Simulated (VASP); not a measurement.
Set up this calculation in VASP 6.6.1, as the native input.

```
Task                   : single point
Functional             : PBE
Potentials or basis    : VASP PAW PBE potentials, release 64 (Cs_sv, Cl)
Cutoff                 : 500 eV
k mesh                 : 6 × 6 × 6
Occupations            : gaussian, width 0.05 eV
Spin                   : no spin polarisation
Dipole correction      : no
Further INCAR settings : ALGO = Normal; EDIFF = 1e-06; NBANDS = 15
```

The structure of CsCl lies in POSCAR:

```
CsCl
1.0
    3.9168500000      0.0000000000      0.0000000000
    0.0000000000      3.9168500000      0.0000000000
    0.0000000000      0.0000000000      4.0199250000
Cs Cl
1 1
Direct
    0.0000000000      0.0000000000      0.0000000000
    0.5000000000      0.5000000000      0.5000000000
```

This cell differs from its parent crystal: strain -0.050 along x and y, -0.025 along z.

The input as run:

INCAR

```
  PREC = Accurate
  ENCUT = 500
  EDIFF = 1E-6
  ISMEAR = 0
  SIGMA = 0.05
  LREAL = F
  LASPH = T
  NELM = 120
  ALGO = Normal
  ISIF = 2
  LWAVE = F
  LCHARG = T
  GGA = PE
  LELF = T
  LVHAR = T
  NBANDS = 15
  GGA_COMPAT = F
```

KPOINTS

```
Automatic mesh
0
Gamma
  6 6 6
```

Potentials or basis: VASP PAW PBE potentials, release 64 (Cs_sv, Cl).

The run is started by

```sh
$ cat potpaw_PBE.64/Cs_sv/POTCAR potpaw_PBE.64/Cl/POTCAR > POTCAR
$ mpirun -np 1 vasp_std > vasp.out
```

It gave:

The pressure is 4.4 GPa. The band gap on the k mesh is 5.16 eV, direct.

Caveat: the cell differs from its parent crystal (strain -0.050 along x and y, -0.025 along z); spin-orbit coupling is left out, which moves the levels of the heavy elements.

Run time: 46 s on 1 thread of Intel Xeon 8259CL, on a shared host, peak memory 0.18 GiB.
